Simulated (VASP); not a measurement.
# ZnClF in VASP: further runs

ZnClF is run at these levels: LDA, PBEsol, PBE; tasks: single point.

Everything below comes from runs of VASP 6.6.1. Logs are shortened: lines on timing, memory, paths and dates and some standing lists are left out, and cuts for length are marked.

**1. The cell of the first run**

The cell holds a slab with vacuum, 3 atoms: a = 3.287 Å, b = 3.287 Å, c = 28.349 Å, α = 90.00°, β = 90.00°, γ = 120.00°.

**2. Single point, LDA**

INCAR

```
PREC = Accurate ; ENCUT = 520
EDIFF = 1E-6 ; ISMEAR = -1
SIGMA = 0.02 ; LREAL = False
LASPH = True ; NELM = 100
ALGO = Normal ; ISIF = 2
LWAVE = False ; LCHARG = False
LDIPOL = True ; IDIPOL = 3
DIPOL = 0.5 0.5 0.317 ; NBANDS = 20
```

KPOINTS

```
Automatic mesh
0
Gamma
  12 12 1
```

POSCAR

```
ZnClF
1.0
    3.2869710157      0.0000000000      0.0000000000
   -1.6434855078      2.8466004011      0.0000000000
    0.0000000000      0.0000000000     28.3494234352
Zn F Cl
1 1 1
Direct
    0.0000000000      0.0000000000      0.3234282144
    0.3333333333      0.6666666667      0.3549233295
    0.6666666667      0.3333333333      0.2740487779
```

Potentials or basis: VASP PAW LDA potentials, release 64 (Zn, F, Cl).

The run is started by

```sh
> cat potpaw_LDA.64/Zn/POTCAR potpaw_LDA.64/F/POTCAR potpaw_LDA.64/Cl/POTCAR > POTCAR
> mpirun -np 1 vasp_std > vasp.out
```

OUTCAR:

```text
PREC = Accurate
   ENCUT = 520
   EDIFF = 1E-6
   ISMEAR = -1
   LREAL = False
   LASPH = True
   NELM = 100
   ISIF = 2

 ion  position               nearest neighbor table
   1  0.000  0.000  0.323-   2 2.10   2 2.10   2 2.10   3 2.36   3 2.36   3 2.36
   2  0.333  0.667  0.355-   1 2.10   1 2.10   1 2.10
   3  0.667  0.333  0.274-   1 2.36   1 2.36   1 2.36

  LATTYP: Found a hexagonal cell.
 ALAT       =     3.2869710157
 C/A-ratio  =     8.6247865587

  Lattice vectors:

 A1 = (   3.2869710157,   0.0000000000,   0.0000000000)
 A2 = (  -1.6434855078,   2.8466004011,   0.0000000000)
 A3 = (   0.0000000000,   0.0000000000,  28.3494234352)

Analysis of symmetry for initial positions (statically):
=====================================================================
 Subroutine PRICEL returns:
 Original cell was already a primitive cell.

 Routine SETGRP: Setting up the symmetry group for a
 hexagonal supercell.

 Subroutine GETGRP returns: Found  6 space group operations
 (whereof  6 operations were pure point group operations)
 out of a pool of 24 trial point group operations.

The static configuration has the point symmetry C_3v.

Analysis of symmetry for dynamics (positions and initial velocities):
=====================================================================
 Subroutine PRICEL returns:
 Original cell was already a primitive cell.

 Routine SETGRP: Setting up the symmetry group for a
 hexagonal supercell.

 Subroutine GETGRP returns: Found  6 space group operations
 (whereof  6 operations were pure point group operations)
 out of a pool of 24 trial point group operations.

The dynamic configuration has the point symmetry C_3v.

 Subroutine INISYM returns: Found  6 space group operations
 (whereof  6 operations are pure point group operations),
 and found     1 'primitive' translations

----------------------------------------------------------------------------------------

                                     Primitive cell

  volume of cell :     265.2569

  direct lattice vectors                    reciprocal lattice vectors
     3.286971016  0.000000000  0.000000000     0.304231463  0.175648117  0.000000000
    -1.643485508  2.846600401  0.000000000     0.000000000  0.351296234  0.000000000
     0.000000000  0.000000000 28.349423435     0.000000000  0.000000000  0.035274086

  length of vectors
     3.286971016  3.286971016 28.349423435     0.351296234  0.351296234  0.035274086

  position of ions in fractional coordinates (direct lattice)
     0.000000000  0.000000000  0.323428214
     0.333333333  0.666666667  0.354923329
     0.666666667  0.333333333  0.274048778
[... 78 lines left out ...]
   ISIF   =      2    stress and relaxation
   ISYM   =      2    0-nonsym 1-usesym 2-fastsym
   POTIM  = 0.5000    time-step for ionic-motion
   TEBEG  =    0.0;   TEEND  =   0.0 temperature during run
   PSTRESS=    0.0 pullay stress
   NELECT =      26.0000    total number of electrons
   NUPDOWN=      -1.0000    fix difference up-down
   EMIN   =  10.00;   EMAX   =-10.00  energy-range for DOS
   EFERMI =   0.00;   METHOD = LEGACY
   ISMEAR =    -1;   SIGMA  =   0.02  broadening in eV -4-tet -1-fermi 0-gaus
   EFERMI_NEDOS =   21; number of points for ismear=-14 and -15
   IALGO  =     38    algorithm
   IMIX   =      4    mixing-type and parameters
     AMIX     =   0.40;   BMIX     =  1.00
     AMIX_MAG =   1.60;   BMIX_MAG =  1.00
  volume/ion in A,a.u.               =      88.42       596.68
  Fermi-wavevector in a.u.,A,eV,Ry     =   0.754821  1.426404  7.751976  0.569754
  Thomas-Fermi vector in A             =   1.852575
   LORBIT       =      0    0 simple, 1 ext, 2 COOP (PROOUT), +10 PAW based schemes
   GGA     = CA    functional components
   LHFCALC =     F    Hartree Fock is set to
   AEXX    =    0.0000 exact exchange contribution
   IVDW    =     0    specifies the selected vdW correction
   LEPSILON=     F    determine dielectric tensor
   LRPA    =     F    only Hartree local field effects (RPA)
 non-spin polarized calculation
  energy-cutoff  :      520.00
  volume of cell :      265.26
 maximum number of plane-waves:      7212
   NGX = 13   NGY = 13   NGZ =105

 dipolmoment           0.000000      0.000000      0.000002 electrons x Angstroem

 number of electron      26.0000014 magnetization

 dipolmoment           0.000000      0.000000     -0.004313 electrons x Angstroem

 Free energy of the ion-electron system (eV)
  ---------------------------------------------------
  ext. energy  EPLUGINS =         0.00000000
  ---------------------------------------------------
  free energy    TOTEN  =       -11.19007409 eV

  energy without entropy =      -11.19007409  energy(sigma->0) =      -11.19007409

 E-fermi :  -5.5436     XC(G=0):  -2.1347

 val. band max:       -6.0176635650   @ k =   0.0000   0.0000   0.0000
 cond. band min:      -2.6887559279   @ k =   0.0000   0.0000   0.0000
 fundamental gap:      3.3289076371
 Fermi energy:        -5.5436050590

 k-point     1 :       0.0000    0.0000    0.0000
  band No.  band energies     occupation
      1     -27.9310      2.00000
      2     -20.6497      2.00000
      3     -11.9462      2.00000
      4     -11.9462      2.00000
      5     -11.8334      2.00000
      6     -10.9088      2.00000
[... 426 lines left out ...]
     19       5.7575      0.00000
     20       6.2945      0.00000

------------------------ aborting loop because EDIFF is reached ----------------------------------------

 vacuum level on the upper side and lower side of the slab       (xc-potential included)        -0.166        -0.068

  FORCE on cell =-STRESS in cart. coord.  units (eV):
  Direction    XX          YY          ZZ          XY          YZ          ZX
  --------------------------------------------------------------------------------------
  -------------------------------------------------------------------------------------
  Total        0.1106341      0.1106341      0.0361624      0.0000000      0.0000000      0.0000000
  in kB        0.6682410      0.6682410      0.2184247      0.0000000      0.0000000      0.0000000
  external PRESSURE =       0.5183022 kB  Pullay stress =       0.0000000 kB

 VOLUME and BASIS-vectors are now :
 -----------------------------------------------------------------------------
  energy-cutoff  :      520.00
  volume of cell :      265.26
      direct lattice vectors                 reciprocal lattice vectors
     3.286971016  0.000000000  0.000000000     0.304231463  0.175648117  0.000000000
    -1.643485508  2.846600401  0.000000000     0.000000000  0.351296234  0.000000000
     0.000000000  0.000000000 28.349423435     0.000000000  0.000000000  0.035274086

 POSITION                                       TOTAL-FORCE (eV/Angst)
 -----------------------------------------------------------------------------------
      0.00000      0.00000      9.16900         0.000000     -0.000000     -0.008926
     -0.00000      1.89773     10.06187        -0.000000      0.000000      0.044346
      1.64349      0.94887      7.76912         0.000000     -0.000000     -0.035420
 -----------------------------------------------------------------------------------
    total drift:                                0.000000      0.000000     -0.000708

  FREE ENERGIE OF THE ION-ELECTRON SYSTEM (eV)
  ---------------------------------------------------
  free  energy   TOTEN  =       -11.1900740945 eV

  energy  without entropy=      -11.1900740945  energy(sigma->0) =      -11.19007409

 vacuum level on the upper side and lower side of the slab         1.241         1.329
```

stdout:

```text
POSCAR found type information on POSCAR ZnF Cl
 POSCAR found :  3 types and       3 ions
 scaLAPACK will be used
 LDA part: xc-table for (Slater(with rela. corr.)+CA(PZ))
 , standard interpolation
 POSCAR, INCAR and KPOINTS ok, starting setup
 FFT: planning ... GRIDC
 FFT: planning ... GRID_SOFT
 FFT: planning ... GRID
 WAVECAR not read
 entering main loop
```

Run time: 2 min. Hardware: 1 thread of Intel Xeon Platinum 8259CL at 2.50GHz (Skylake/Cascade Lake), shared host; peak memory 0.33 GiB.

Results:

```yaml
Free_energy: -11.1901 eV
Largest_force: 0.044 eV/Å
Band_gap_on_the_k_mesh: 3.33 eV, direct
```

Forces in eV/Å, atoms in the order of the input:
```
Zn   0.000  0.000 -0.009
F    0.000  0.000  0.044
Cl   0.000  0.000 -0.035
```

Levels at points of the mesh, in eV from the valence-band top:
| k point | band 10 | band 11 | band 12 | band 13 | band 14 | band 15 | band 16 | band 17 |
| --- | --- | --- | --- | --- | --- | --- | --- | --- |
| (0.00, 0.00, 0.00) | -2.60 | -2.22 | 0.00 | 0.00 | 3.33 | 6.64 | 7.33 | 7.49 |
| (0.50, 0.00, 0.00) | -3.47 | -2.82 | -1.14 | -0.57 | 5.12 | 7.50 | 9.03 | 9.86 |

[end of part 1 of 2]
